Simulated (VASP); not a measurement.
# Bi (P6/mmm) in VASP: single point with PBEsol

Aim: the single point of Bi with PBEsol.

Everything below comes from runs of VASP 6.6.1. Logs are shortened: lines on timing, memory, paths and dates and some standing lists are left out, and cuts for length are marked.

### 1 The cell of the first run

The structure is hexagonal, space group P6/mmm (No. 191). The conventional cell has a = 4.363 Å, b = 4.363 Å, c = 5.524 Å, α = 90.00°, β = 90.00°, γ = 120.00°. Bi (site symmetry 6/mmm) has 8 Bi at 4.36 to 5.52 Å within 5.7 Å.

This isn't the form of Bi at room conditions, which is rhombohedral.

### 2 Single point, PBEsol

INCAR

```
PREC = Accurate ; ENCUT = 500
EDIFF = 1E-6 ; ISMEAR = 1
SIGMA = 0.1 ; LREAL = F
LASPH = T ; NELM = 120
ALGO = Normal ; ISIF = 2
LWAVE = F ; LCHARG = F
GGA = PS ; NBANDS = 14
GGA_COMPAT = F
```

KPOINTS

```
Automatic mesh
0
Gamma
  6 6 4
```

POSCAR

```
Bi
1.0
    4.3626121200      0.0000000000      0.0000000000
   -2.1813060600      3.7781329300      0.0000000000
    0.0000000000      0.0000000000      5.5242240900
Bi
1
Direct
    0.3333333333      0.6666666667      0.0000000000
```

Potentials or basis: VASP PAW PBE potentials, release 64 (Bi_d).

Launch:

```bash
$ cat potpaw_PBE.64/Bi_d/POTCAR > POTCAR
$ mpirun -np 1 vasp_std > vasp.out
```

OUTCAR:

```text
PREC = Accurate
   ENCUT = 500
   EDIFF = 1E-6
   ISMEAR = 1
   LREAL = F
   LASPH = T
   NELM = 120
   ISIF = 2
   GGA = PS

 ion  position               nearest neighbor table
   1  0.333  0.667  0.000-

  LATTYP: Found a hexagonal cell.
 ALAT       =     4.3626121200
 C/A-ratio  =     1.2662652416

  Lattice vectors:

 A1 = (   4.3626121200,   0.0000000000,   0.0000000000)
 A2 = (  -2.1813060600,   3.7781329300,   0.0000000000)
 A3 = (   0.0000000000,   0.0000000000,   5.5242240900)

Analysis of symmetry for initial positions (statically):
=====================================================================
 Subroutine PRICEL returns:
 Original cell was already a primitive cell.

 Routine SETGRP: Setting up the symmetry group for a
 hexagonal supercell.

 Subroutine GETGRP returns: Found 24 space group operations
 (whereof 12 operations were pure point group operations)
 out of a pool of 24 trial point group operations.

The static configuration has the point symmetry D_3h.
 The point group associated with its full space group is D_6h.

Analysis of symmetry for dynamics (positions and initial velocities):
=====================================================================
 Subroutine PRICEL returns:
 Original cell was already a primitive cell.

 Routine SETGRP: Setting up the symmetry group for a
 hexagonal supercell.

 Subroutine GETGRP returns: Found 24 space group operations
 (whereof 12 operations were pure point group operations)
 out of a pool of 24 trial point group operations.

The dynamic configuration has the point symmetry D_3h.
 The point group associated with its full space group is D_6h.

 Subroutine INISYM returns: Found 24 space group operations
 (whereof 12 operations are pure point group operations),
 and found     1 'primitive' translations

----------------------------------------------------------------------------------------

                                     Primitive cell

  volume of cell :      91.0532

  direct lattice vectors                    reciprocal lattice vectors
     4.362612120  0.000000000  0.000000000     0.229220470  0.132340500  0.000000000
    -2.181306060  3.778132930  0.000000000     0.000000000  0.264680999  0.000000000
     0.000000000  0.000000000  5.524224090     0.000000000  0.000000000  0.181020897

  length of vectors
     4.362612120  4.362612126  5.524224090     0.264681000  0.264680999  0.181020897

[... 80 lines left out ...]
   ISIF   =      2    stress and relaxation
   ISYM   =      2    0-nonsym 1-usesym 2-fastsym
   POTIM  = 0.5000    time-step for ionic-motion
   TEBEG  =    0.0;   TEEND  =   0.0 temperature during run
   PSTRESS=    0.0 pullay stress
   NELECT =      15.0000    total number of electrons
   NUPDOWN=      -1.0000    fix difference up-down
   EMIN   =  10.00;   EMAX   =-10.00  energy-range for DOS
   EFERMI =   0.00;   METHOD = LEGACY
   ISMEAR =     1;   SIGMA  =   0.10  broadening in eV -4-tet -1-fermi 0-gaus
   EFERMI_NEDOS =   21; number of points for ismear=-14 and -15
   IALGO  =     38    algorithm
   IMIX   =      4    mixing-type and parameters
     AMIX     =   0.40;   BMIX     =  1.00
     AMIX_MAG =   1.60;   BMIX_MAG =  1.00
  volume/ion in A,a.u.               =      91.05       614.46
  Fermi-wavevector in a.u.,A,eV,Ry     =   0.897443  1.695921 10.958186  0.805404
  Thomas-Fermi vector in A             =   2.020028
   LORBIT       =      0    0 simple, 1 ext, 2 COOP (PROOUT), +10 PAW based schemes
   GGA     = PS    functional components
   LHFCALC =     F    Hartree Fock is set to
   AEXX    =    0.0000 exact exchange contribution
   IVDW    =     0    specifies the selected vdW correction
   LEPSILON=     F    determine dielectric tensor
   LRPA    =     F    only Hartree local field effects (RPA)
 non-spin polarized calculation
 Methfessel and Paxton  Order N= 1 SIGMA  =   0.10
  energy-cutoff  :      500.00
  volume of cell :       91.05
 maximum number of plane-waves:      2340
 NGX is ok and might be reduce to    32

 number of electron      14.9999991 magnetization

 Free energy of the ion-electron system (eV)
  ---------------------------------------------------
  ext. energy  EPLUGINS =         0.00000000
  ---------------------------------------------------
  free energy    TOTEN  =        -1.98793455 eV

  energy without entropy =       -1.98541451  energy(sigma->0) =       -1.98709453

 E-fermi :  -0.4855     XC(G=0):  -5.9585

 val. band max:       -0.5036025646   @ k =   0.3333   0.3333   0.5000
 cond. band min:      -0.4853011048   @ k =   0.3333   0.1667   0.0000
 fundamental gap:      0.0183014598
 Fermi energy:        -0.4854616877

 k-point     1 :       0.0000    0.0000    0.0000
  band No.  band energies     occupation
      1     -23.4444      2.00000
      2     -23.4444      2.00000
      3     -23.3844      2.00000
      4     -23.3844      2.00000
      5     -23.3713      2.00000
      6     -11.0829      2.00000
      7      -0.8702      2.00000
      8       1.0774     -0.00000
      9       1.0774     -0.00000
     10       2.4617      0.00000
     11       5.1940      0.00000
     12       7.9976      0.00000
     13       7.9976      0.00000
     14       8.6688      0.00000
[... 326 lines left out ...]
      1     -23.4377      2.00000
      2     -23.4377      2.00000
      3     -23.3875      2.00000
      4     -23.3875      2.00000
      5     -23.3636      2.00000
      6     -10.5361      2.00000
      7      -1.4874      2.00000
      8      -1.4874      2.00000
      9      -0.5036      1.30151
     10       4.5882      0.00000
     11       4.5882      0.00000
     12       8.6952      0.00000
     13       8.6952      0.00000
     14       9.0245      0.00000

------------------------ aborting loop because EDIFF is reached ----------------------------------------

  FORCE on cell =-STRESS in cart. coord.  units (eV):
  Direction    XX          YY          ZZ          XY          YZ          ZX
  --------------------------------------------------------------------------------------
  -------------------------------------------------------------------------------------
  Total       -3.4104639     -3.4104639     -0.8649163      0.0000000      0.0000000      0.0000000
  in kB      -60.0107302    -60.0107304    -15.2191192      0.0000000      0.0000000      0.0000000
  external PRESSURE =     -45.0801933 kB  Pullay stress =       0.0000000 kB

 VOLUME and BASIS-vectors are now :
 -----------------------------------------------------------------------------
  energy-cutoff  :      500.00
  volume of cell :       91.05
      direct lattice vectors                 reciprocal lattice vectors
     4.362612120  0.000000000  0.000000000     0.229220470  0.132340500  0.000000000
    -2.181306060  3.778132930  0.000000000     0.000000000  0.264680999  0.000000000
     0.000000000  0.000000000  5.524224090     0.000000000  0.000000000  0.181020897

 POSITION                                       TOTAL-FORCE (eV/Angst)
 -----------------------------------------------------------------------------------
     -0.00000      2.51876      0.00000         0.000000      0.000000      0.000000
 -----------------------------------------------------------------------------------
    total drift:                                0.000000     -0.000000      0.000000

  FREE ENERGIE OF THE ION-ELECTRON SYSTEM (eV)
  ---------------------------------------------------
  free  energy   TOTEN  =        -1.9879345464 eV

  energy  without entropy=       -1.9854145062  energy(sigma->0) =       -1.98709453
```

Wall time 18 s (1 thread of Intel Xeon 8481C, shared host); peak memory 0.19 GiB.

What came out:

```yaml
Free_energy: -1.9879 eV
Pressure: -4.5 GPa
Band_gap_on_the_k_mesh: zero (an odd number of electrons rules out a gap without spin polarisation)
```

Stress tensor (GPa, compression positive):
```
-6.00  0.00  0.00
 0.00 -6.00  0.00
 0.00  0.00 -1.52
```

Caveat: the cell stands under tension; the PAW data sets were made with another functional, which shifts forces and pressure a little; spin-orbit coupling is left out, which moves the levels of the heavy elements.
